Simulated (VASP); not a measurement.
# AlCo in VASP: a series of runs

The runs below take AlCo through single point, with LDA.

Program: VASP 6.6.1. These are calculated values, not measurements. Logs are shortened: lines on timing, memory, paths and dates and some standing lists are left out, and cuts for length are marked.

**1. The cell of the first run**

The cell holds a slab with vacuum, 12 atoms: a = 2.794 Å, b = 3.951 Å, c = 24.877 Å, α = 90.00°, β = 90.00°, γ = 90.00°.

**2. Single point, LDA**

INCAR

```
PREC     = Accurate       # precision mode
ENCUT    = 520            # plane-wave cutoff, eV
EDIFF    = 1E-6           # SCF threshold, eV
ISMEAR   = 0              # smearing method
SIGMA    = 0.1            # smearing width, eV
LREAL    = False          # projectors in reciprocal space
LASPH    = True           # aspherical terms in the spheres
NELM     = 80             # most SCF steps
ALGO     = Fast           # electronic algorithm
ISIF     = 2              # what is computed and relaxed
LWAVE    = False          # write WAVECAR
LCHARG   = False          # write CHGCAR
LDIPOL   = True         
IDIPOL   = 3            
DIPOL    = 0.5 0.5 0.500
GGA      = CA             # functional
NBANDS   = 48             # bands
```

KPOINTS

```
regular mesh
0
Gamma
  12 9 1
```

POSCAR

```
AlCo
1.0
    2.7937192601      0.0000000000      0.0000000000
    0.0000000000      3.9509156671      0.0000000000
    0.0000000000      0.0000000000     24.8772891678
Al Co
6 6
Direct
    0.0000000000      0.5000000000      0.3014797935
    0.0000000000      0.0000000000      0.3808878761
    0.0000000000      0.5000000000      0.4602959587
    0.0000000000      0.0000000000      0.5397040413
    0.0000000000      0.5000000000      0.6191121239
    0.0000000000      0.0000000000      0.6985202065
    0.5000000000      0.0000000000      0.3014797935
    0.5000000000      0.5000000000      0.3808878761
    0.5000000000      0.0000000000      0.4602959587
    0.5000000000      0.5000000000      0.5397040413
    0.5000000000      0.0000000000      0.6191121239
    0.5000000000      0.5000000000      0.6985202065
```

Potentials or basis: VASP PAW LDA potentials, release 64 (Al, Co).

On the command line:

```
> cat potpaw_LDA.64/Al/POTCAR potpaw_LDA.64/Co/POTCAR > POTCAR
> mpirun -np 1 vasp_std > vasp.out
```

OUTCAR:

```text
PREC = Accurate
   ENCUT = 520
   EDIFF = 1E-6
   ISMEAR = 0
   LREAL = False
   LASPH = True
   NELM = 80
   ISIF = 2
   GGA = CA

 ion  position               nearest neighbor table
   1  0.000  0.500  0.301-   8 2.42   8 2.42   7 2.42   7 2.42   7 2.42   7 2.42   2 2.79   2 2.79

   2  0.000  0.000  0.381-   7 2.42   7 2.42   9 2.42   9 2.42   8 2.42   8 2.42   8 2.42   8 2.42
                             1 2.79   1 2.79   3 2.79   3 2.79
   3  0.000  0.500  0.460-  10 2.42  10 2.42   8 2.42   8 2.42   9 2.42   9 2.42   9 2.42   9 2.42
                             4 2.79   4 2.79   2 2.79   2 2.79
   4  0.000  0.000  0.540-   9 2.42   9 2.42  11 2.42  11 2.42  10 2.42  10 2.42  10 2.42  10 2.42
                             3 2.79   3 2.79   5 2.79   5 2.79
   5  0.000  0.500  0.619-  12 2.42  12 2.42  10 2.42  10 2.42  11 2.42  11 2.42  11 2.42  11 2.42
                             6 2.79   6 2.79   4 2.79   4 2.79
   6  0.000  0.000  0.699-  11 2.42  11 2.42  12 2.42  12 2.42  12 2.42  12 2.42   5 2.79   5 2.79

   7  0.500  0.000  0.301-   2 2.42   2 2.42   1 2.42   1 2.42   1 2.42   1 2.42   8 2.79   8 2.79

   8  0.500  0.500  0.381-   1 2.42   1 2.42   3 2.42   3 2.42   2 2.42   2 2.42   2 2.42   2 2.42
                             7 2.79   7 2.79   9 2.79   9 2.79
   9  0.500  0.000  0.460-   4 2.42   4 2.42   2 2.42   2 2.42   3 2.42   3 2.42   3 2.42   3 2.42
                            10 2.79  10 2.79   8 2.79   8 2.79
  10  0.500  0.500  0.540-   3 2.42   3 2.42   5 2.42   5 2.42   4 2.42   4 2.42   4 2.42   4 2.42
                             9 2.79   9 2.79  11 2.79  11 2.79
  11  0.500  0.000  0.619-   6 2.42   6 2.42   4 2.42   4 2.42   5 2.42   5 2.42   5 2.42   5 2.42
                            12 2.79  12 2.79  10 2.79  10 2.79
  12  0.500  0.500  0.699-   5 2.42   5 2.42   6 2.42   6 2.42   6 2.42   6 2.42  11 2.79  11 2.79

  LATTYP: Found a simple orthorhombic cell.
 ALAT       =     2.7937192601
 B/A-ratio  =     1.4142135624
 C/A-ratio  =     8.9047205004

  Lattice vectors:

 A1 = (   2.7937192601,   0.0000000000,   0.0000000000)
 A2 = (   0.0000000000,   3.9509156671,   0.0000000000)
 A3 = (   0.0000000000,   0.0000000000,  24.8772891678)

Analysis of symmetry for initial positions (statically):
=====================================================================
 Subroutine PRICEL returns:
 Original cell was already a primitive cell.

 Routine SETGRP: Setting up the symmetry group for a
 simple orthorhombic supercell.

 Subroutine GETGRP returns: Found  8 space group operations
 (whereof  4 operations were pure point group operations)
 out of a pool of  8 trial point group operations.

The static configuration has the point symmetry C_2v.
 The point group associated with its full space group is D_2h.

Analysis of symmetry for dynamics (positions and initial velocities):
=====================================================================
 Subroutine PRICEL returns:
[... 156 lines left out ...]
   LHFCALC =     F    Hartree Fock is set to
   AEXX    =    0.0000 exact exchange contribution
   IVDW    =     0    specifies the selected vdW correction
   LEPSILON=     F    determine dielectric tensor
   LRPA    =     F    only Hartree local field effects (RPA)
 non-spin polarized calculation
 RMM-DIIS sequential band-by-band and
 Gauss-broadening in eV      SIGMA  =   0.10
  energy-cutoff  :      520.00
  volume of cell :      274.59
 maximum number of plane-waves:      7462
 NGX is ok and might be reduce to    24
   NGX = 11   NGY = 15   NGZ = 93

 number of electron      71.9999978 magnetization

 dipolmoment           0.000000      0.000000      0.000000 electrons x Angstroem

 Free energy of the ion-electron system (eV)
  ---------------------------------------------------
  ext. energy  EPLUGINS =         0.00000000
  ---------------------------------------------------
  free energy    TOTEN  =       -78.63529857 eV

  energy without entropy =      -78.60163107  energy(sigma->0) =      -78.61846482

 E-fermi :   2.5461     XC(G=0):  -6.9776

 val. band max:        2.5444836759   @ k =   0.0833   0.4444   0.0000
 cond. band min:       2.5548142027   @ k =   0.0833   0.4444   0.0000
 fundamental gap:      0.0103305268
 Fermi energy:         2.5460942041

 k-point     1 :       0.0000    0.0000    0.0000
  band No.  band energies     occupation
      1      -8.4686      2.00000
      2      -7.6853      2.00000
      3      -6.5569      2.00000
      4      -5.1426      2.00000
      5      -3.6463      2.00000
      6      -2.8339      2.00000
[... 1213 lines left out ...]
     47       8.0478      0.00000
     48       8.8425      0.00000

 [... further k-points ...]

------------------------ aborting loop because EDIFF is reached ----------------------------------------

 vacuum level on the upper side and lower side of the slab       (xc-potential included)        -0.159        -0.159

  FORCE on cell =-STRESS in cart. coord.  units (eV):
  Direction    XX          YY          ZZ          XY          YZ          ZX
  --------------------------------------------------------------------------------------
  -------------------------------------------------------------------------------------
  Total       -4.8356101     -2.9224861     -0.2277401      0.0000000      0.0000000      0.0000000
  in kB      -28.2148846    -17.0521622     -1.3288210      0.0000000      0.0000000      0.0000000
  external PRESSURE =     -15.5319559 kB  Pullay stress =       0.0000000 kB

 VOLUME and BASIS-vectors are now :
 -----------------------------------------------------------------------------
  energy-cutoff  :      520.00
  volume of cell :      274.59
      direct lattice vectors                 reciprocal lattice vectors
     2.793719260  0.000000000  0.000000000     0.357945773  0.000000000  0.000000000
     0.000000000  3.950915667  0.000000000     0.000000000  0.253105883  0.000000000
     0.000000000  0.000000000 24.877289168     0.000000000  0.000000000  0.040197306

 POSITION                                       TOTAL-FORCE (eV/Angst)
 -----------------------------------------------------------------------------------
      0.00000      1.97546      7.50000         0.000000      0.000000     -0.749822
      0.00000      0.00000      9.47546         0.000000      0.000000     -0.432801
      0.00000      1.97546     11.45092         0.000000      0.000000     -0.069194
      0.00000      0.00000     13.42637         0.000000      0.000000      0.069194
      0.00000      1.97546     15.40183         0.000000      0.000000      0.432801
      0.00000      0.00000     17.37729         0.000000      0.000000      0.749822
      1.39686      0.00000      7.50000         0.000000      0.000000      0.812713
      1.39686      1.97546      9.47546         0.000000      0.000000      0.385172
      1.39686      0.00000     11.45092         0.000000      0.000000      0.009522
      1.39686      1.97546     13.42637         0.000000      0.000000     -0.009522
      1.39686      0.00000     15.40183         0.000000      0.000000     -0.385172
      1.39686      1.97546     17.37729         0.000000      0.000000     -0.812713
 -----------------------------------------------------------------------------------
    total drift:                                0.000000      0.000000      0.000000

  FREE ENERGIE OF THE ION-ELECTRON SYSTEM (eV)
  ---------------------------------------------------
  free  energy   TOTEN  =       -78.6352985680 eV

  energy  without entropy=      -78.6016310712  energy(sigma->0) =      -78.61846482

 vacuum level on the upper side and lower side of the slab         7.618         7.618
```

It took 15 min on 1 thread of AMD EPYC 7R43 (Zen 3), shared host; peak memory 0.44 GiB.

What came out:

- Free energy: -78.6353 eV
- Largest force: 0.813 eV/Å
- Band gap on the k mesh: zero (bands 36 and 37 overlap by 1.11 eV)

Forces in eV/Å, atoms in the order of the input:
```
Al   0.000  0.000 -0.750
Al   0.000  0.000 -0.433
Al   0.000  0.000 -0.069
Al   0.000  0.000  0.069
Al   0.000  0.000  0.433
Al   0.000  0.000  0.750
Co   0.000  0.000  0.813
Co   0.000  0.000  0.385
Co   0.000  0.000  0.010
Co   0.000  0.000 -0.010
Co   0.000  0.000 -0.385
Co   0.000  0.000 -0.813
```

Levels at points of the mesh, in eV from the Fermi level:
```csv
k point,band 32,band 33,band 34,band 35,band 36,band 37,band 38,band 39,band 40,band 41
"(0.00, 0.00, 0.00)",-0.60,-0.57,-0.56,-0.39,-0.38,-0.38,-0.32,0.37,1.35,2.58
"(0.50, 0.00, 0.00)",-0.25,-0.11,-0.11,0.31,0.41,0.60,0.77,0.85,1.30,1.91
```

Caveat: the run has no spin polarisation. Spin polarisation is off, so any magnetic state and its effect on volume and gap are missing.

**3. Single point, LDA**

INCAR

```
SYSTEM = AlCo
PREC     = Accurate       ! precision mode
ENCUT    = 520            ! plane-wave cutoff, eV
EDIFF    = 1E-6           ! SCF threshold, eV
ISMEAR   = 0              ! smearing method
SIGMA    = 0.1            ! smearing width, eV
LREAL    = .False.        ! projectors in reciprocal space
LASPH    = .True.         ! aspherical terms in the spheres
NELM     = 100            ! most SCF steps
ALGO     = Fast           ! electronic algorithm
ISIF     = 2              ! what is computed and relaxed
LWAVE    = .False.        ! write WAVECAR
LCHARG   = .False.        ! write CHGCAR
LDIPOL   = .True.       
IDIPOL   = 3            
DIPOL    = 0.5 0.5 0.500
GGA      = CA             ! functional
NBANDS   = 48             ! bands
```

KPOINTS

```
regular mesh
0
Gamma
  12 9 1
  0 0 0
```

POSCAR

```
AlCo
1.0
    2.7937192601      0.0000000000      0.0000000000
    0.0000000000      3.9509156671      0.0000000000
    0.0000000000      0.0000000000     24.8772891678
Al Co
6 6
Direct
    0.0000000000      0.5000000000      0.2969125505
    0.0000000000      0.0000000000      0.3807925413
    0.0000000000      0.5000000000      0.4599367925
    0.0000000000      0.0000000000      0.5400631970
    0.0000000000      0.5000000000      0.6192074967
    0.0000000000      0.0000000000      0.7030874103
    0.5000000000      0.0000000000      0.3051714720
    0.5000000000      0.5000000000      0.3814152953
    0.5000000000      0.0000000000      0.4605746989
    0.5000000000      0.5000000000      0.5394252911
    0.5000000000      0.0000000000      0.6185846715
    0.5000000000      0.5000000000      0.6948285830
```

Potentials or basis: VASP PAW LDA potentials, release 64 (Al, Co).

On the command line:

```
> cat potpaw_LDA.64/Al/POTCAR potpaw_LDA.64/Co/POTCAR > POTCAR
> mpirun -np 1 vasp_std > vasp.out
```

Run time: 14 min. Hardware: 1 thread of AMD EPYC 7R43 (Zen 3), shared host; peak memory 0.44 GiB.

The run converged. Its results:

```yaml
Free_energy: -78.8000 eV
Largest_force: 0.028 eV/Å
Band_gap_on_the_k_mesh: zero (bands 36 and 37 overlap by 1.19 eV)
```

Forces in eV/Å, atoms in the order of the input:
```
Al   0.000  0.000  0.002
Al   0.000  0.000  0.013
Al   0.000  0.000  0.007
Al   0.000  0.000 -0.007
Al   0.000  0.000 -0.013
Al   0.000  0.000 -0.002
Co   0.000  0.000 -0.028
Co   0.000  0.000 -0.014
Co   0.000  0.000 -0.002
Co   0.000  0.000  0.002
Co   0.000  0.000  0.014
Co   0.000  0.000  0.028
```

Levels at points of the mesh, in eV from the Fermi level:
```tsv
k point	band 34	band 35	band 36	band 37	band 38	band 39
(0.00, 0.00, 0.00)	-0.50	-0.47	-0.43	-0.43	-0.41	0.42
(0.50, 0.00, 0.00)	-0.04	0.38	0.51	0.70	0.90	1.00
```

Caveat: the run has no spin polarisation. Spin polarisation is off, so any magnetic state and its effect on volume and gap are missing.

The gap in the log of VASP goes by the Fermi energy; the results here count the filled bands.